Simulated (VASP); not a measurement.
# SnTe (I4/mmm) in VASP: notebook

The runs below take SnTe through single point, with PBE, r2SCAN.

All numbers are computed with VASP 6.6.1; they aren't measurements. Logs are shortened: lines on timing, memory, paths and dates and some standing lists are left out, and cuts for length are marked.

## Step 1: The cell of the first run

The structure is tetragonal, space group I4/mmm (No. 139). Conventional cell: a = 4.510 Å, b = 4.510 Å, c = 6.570 Å, α = 90.00°, β = 90.00°, γ = 90.00°. Within 4.2 Å of Sn (site symmetry 4/mmm) lie 6 Te at 3.19 to 3.29 Å. Within 4.2 Å of Te (site symmetry 4/mmm) lie 6 Sn at 3.19 to 3.29 Å.

## Step 2: Single point, PBE (uniaxial z strain +3.0%)

INCAR reads:

```
SYSTEM = SnTe
ALGO = Normal ; EDIFF = 1E-6
ENCUT = 500 ; GGA = PE
GGA_COMPAT = .FALSE. ; ISIF = 2
ISMEAR = -1 ; LASPH = .TRUE.
LCHARG = .FALSE. ; LREAL = .FALSE.
LWAVE = .FALSE. ; NBANDS = 17
NELM = 120 ; PREC = Accurate
SIGMA = 0.02
```

KPOINTS reads:

```
k-points
0
G
  8 8 8
  0 0 0
```

POSCAR reads:

```
SnTe
1.0
    0.0000000000      3.1893303454      3.2850102558
    3.1893303454      0.0000000000      3.2850102558
    3.1893303454      3.1893303454      0.0000000000
Sn Te
1 1
Direct
    0.0000000000      0.0000000000      0.0000000000
    0.5000000000      0.5000000000      0.5000000000
```

Potentials or basis: VASP PAW PBE potentials, release 64 (Sn_d, Te).

On the command line:

```bash
> cat potpaw_PBE.64/Sn_d/POTCAR potpaw_PBE.64/Te/POTCAR > POTCAR
> mpirun -np 1 vasp_std > vasp.out
```

OUTCAR:

```text
SYSTEM = SnTe
   EDIFF = 1E-6
   ENCUT = 500
   GGA = PE
   ISIF = 2
   ISMEAR = -1
   LASPH = .TRUE.
   LREAL = .FALSE.
   NELM = 120
   PREC = Accurate

 ion  position               nearest neighbor table
   1  0.000  0.000  0.000-   2 3.19   2 3.19   2 3.19   2 3.19   2 3.29   2 3.29
   2  0.500  0.500  0.500-   1 3.19   1 3.19   1 3.19   1 3.19   1 3.29   1 3.29

  LATTYP: Found a body centered tetragonal cell.
 ALAT       =     4.5103942294
 C/A-ratio  =     1.4566399693

  Lattice vectors:

 A1 = (  -3.1893303454,   0.0000000000,   3.2850102558)
 A2 = (   3.1893303454,   0.0000000000,   3.2850102558)
 A3 = (   0.0000000000,   3.1893303454,  -3.2850102558)

Analysis of symmetry for initial positions (statically):
=====================================================================
 Subroutine PRICEL returns:
 Original cell was already a primitive cell.

 Routine SETGRP: Setting up the symmetry group for a
 body centered tetragonal supercell.

 Subroutine GETGRP returns: Found 16 space group operations
 (whereof 16 operations were pure point group operations)
 out of a pool of 16 trial point group operations.

The static configuration has the point symmetry D_4h.

Analysis of symmetry for dynamics (positions and initial velocities):
=====================================================================
 Subroutine PRICEL returns:
 Original cell was already a primitive cell.

 Routine SETGRP: Setting up the symmetry group for a
 body centered tetragonal supercell.

 Subroutine GETGRP returns: Found 16 space group operations
 (whereof 16 operations were pure point group operations)
 out of a pool of 16 trial point group operations.

The dynamic configuration has the point symmetry D_4h.

 Subroutine INISYM returns: Found 16 space group operations
 (whereof 16 operations are pure point group operations),
 and found     1 'primitive' translations

----------------------------------------------------------------------------------------

                                     Primitive cell

  volume of cell :      66.8291

  direct lattice vectors                    reciprocal lattice vectors
     0.000000000  3.189330345  3.285010256    -0.156772722  0.156772722  0.152206526
     3.189330345  0.000000000  3.285010256     0.156772722 -0.156772722  0.152206526
     3.189330345  3.189330345  0.000000000     0.156772722  0.156772722 -0.152206526

  length of vectors
     4.578550036  4.578550036  4.510394229     0.268927870  0.268927870  0.268927870
[... 73 lines left out ...]
   ISTART =      0    job   : 0-new  1-cont  2-samecut
   ICHARG =      2    charge: 1-file 2-atom 10-const
   ISPIN  =      1    spin polarized calculation?
   LNONCOLLINEAR =      F non collinear calculations
   LSORBIT =      F    spin-orbit coupling
   LASPH  =      T    aspherical Exc in radial PAW
   ENCUT  =  500.0 eV  36.75 Ry    6.06 a.u.   8.35  8.35  8.22*2*pi/ulx,y,z
   NELM   =    120;   NELMIN=  2; NELMDL= -5     # of ELM steps
   EDIFF  = 0.1E-05   stopping-criterion for ELM
   LREAL  =      F    real-space projection
[... 7 lines left out ...]
   TEBEG  =    0.0;   TEEND  =   0.0 temperature during run
   PSTRESS=    0.0 pullay stress
   NELECT =      20.0000    total number of electrons
   NUPDOWN=      -1.0000    fix difference up-down
   EMIN   =  10.00;   EMAX   =-10.00  energy-range for DOS
   EFERMI =   0.00;   METHOD = LEGACY
   ISMEAR =    -1;   SIGMA  =   0.02  broadening in eV -4-tet -1-fermi 0-gaus
   EFERMI_NEDOS =   21; number of points for ismear=-14 and -15
   IALGO  =     38    algorithm
   IMIX   =      4    mixing-type and parameters
     AMIX     =   0.40;   BMIX     =  1.00
     AMIX_MAG =   1.60;   BMIX_MAG =  1.00
  volume/ion in A,a.u.               =      33.41       225.49
  Fermi-wavevector in a.u.,A,eV,Ry     =   1.095039  2.069324 16.314887  1.199110
  Thomas-Fermi vector in A             =   2.231355
   LORBIT       =      0    0 simple, 1 ext, 2 COOP (PROOUT), +10 PAW based schemes
   GGA     = PE    functional components
   LHFCALC =     F    Hartree Fock is set to
   AEXX    =    0.0000 exact exchange contribution
   IVDW    =     0    specifies the selected vdW correction
   LEPSILON=     F    determine dielectric tensor
   LRPA    =     F    only Hartree local field effects (RPA)
 non-spin polarized calculation
  energy-cutoff  :      500.00
  volume of cell :       66.83
 maximum number of plane-waves:      1719
 NGX is ok and might be reduce to    36

 number of electron      20.0000002 magnetization

 Free energy of the ion-electron system (eV)
  ---------------------------------------------------
  ext. energy  EPLUGINS =         0.00000000
  ---------------------------------------------------
  free energy    TOTEN  =        -7.55020655 eV

  energy without entropy =       -7.54987402  energy(sigma->0) =       -7.55004029

 E-fermi :   6.1598     XC(G=0):  -9.1995

 val. band max:        6.1349164672   @ k =   0.5000   0.0000   0.0000
 cond. band min:       6.1845957184   @ k =   0.5000   0.0000   0.0000
 fundamental gap:      0.0496792512
 Fermi energy:         6.1597561011

 k-point     1 :       0.0000    0.0000    0.0000
  band No.  band energies     occupation
      1     -15.7384      2.00000
      2     -15.7323      2.00000
      3     -15.7323      2.00000
      4     -15.7240      2.00000
      5     -15.7212      2.00000
      6      -6.1802      2.00000
[... 457 lines left out ...]
      4     -15.7262      2.00000
      5     -15.7166      2.00000
      6      -5.3482      2.00000
[... 9 lines left out ...]
     16      14.0642      0.00000
     17      15.5258      0.00000

 [... further k-points ...]

------------------------ aborting loop because EDIFF is reached ----------------------------------------

  FORCE on cell =-STRESS in cart. coord.  units (eV):
  Direction    XX          YY          ZZ          XY          YZ          ZX
  --------------------------------------------------------------------------------------
  -------------------------------------------------------------------------------------
  Total        0.1840881      0.1840881     -1.0159383      0.0000000      0.0000000      0.0000000
  in kB        4.4133712      4.4133712    -24.3563478      0.0000000      0.0000000      0.0000000
  external PRESSURE =      -5.1765351 kB  Pullay stress =       0.0000000 kB

 VOLUME and BASIS-vectors are now :
 -----------------------------------------------------------------------------
  energy-cutoff  :      500.00
  volume of cell :       66.83
      direct lattice vectors                 reciprocal lattice vectors
     0.000000000  3.189330345  3.285010256    -0.156772722  0.156772722  0.152206526
     3.189330345  0.000000000  3.285010256     0.156772722 -0.156772722  0.152206526
     3.189330345  3.189330345  0.000000000     0.156772722  0.156772722 -0.152206526

 POSITION                                       TOTAL-FORCE (eV/Angst)
 -----------------------------------------------------------------------------------
      0.00000      0.00000      0.00000         0.000000      0.000000     -0.000000
      3.18933      3.18933      3.28501         0.000000      0.000000      0.000000
 -----------------------------------------------------------------------------------
    total drift:                               -0.000000      0.000000      0.000000

  FREE ENERGIE OF THE ION-ELECTRON SYSTEM (eV)
  ---------------------------------------------------
  free  energy   TOTEN  =        -7.5502065479 eV

  energy  without entropy=       -7.5498740236  energy(sigma->0) =       -7.55004029
```

stdout:

```text
POSCAR found type information on POSCAR SnTe
 POSCAR found :  2 types and       2 ions
 scaLAPACK will be used
 LDA part: xc-table for (Slater+PW92), standard interpolation
 POSCAR, INCAR and KPOINTS ok, starting setup
 FFT: planning ... GRIDC
 FFT: planning ... GRID_SOFT
 FFT: planning ... GRID
 WAVECAR not read
 entering main loop
```

It took 2 min on 1 thread of Intel Xeon (Emerald Rapids), shared host; peak memory 0.23 GiB.

Results:

| Item | Value |
| --- | --- |
| Free energy | -7.5502 eV |
| Pressure | -0.5 GPa |
| Band gap on the k mesh | 0.05 eV |

Levels at points of the mesh, in eV from the valence-band top:
```tsv
k point	band 7	band 8	band 9	band 10	band 11	band 12	band 13	band 14
(0.00, 0.00, 0.00)	-4.90	-2.05	-2.05	-1.75	2.80	3.45	3.45	4.76
(0.50, 0.00, 0.00)	-7.99	-1.67	-1.59	0.00	0.05	0.46	0.54	7.65
(0.50, 0.50, 0.00)	-6.29	-5.06	-3.37	-3.37	2.50	4.72	4.72	5.63
(0.50, 0.00, 0.50)	-6.45	-5.12	-3.59	-3.27	2.43	4.24	4.95	6.08
```

Caveat: the cell differs from its parent crystal (uniaxial z strain +3.0%); semilocal functionals underestimate gaps, and a narrow one can read as zero; spin-orbit coupling is left out, which moves the levels of the heavy elements. A k mesh can miss the band edges.

(Continued in part 2 of 2.)
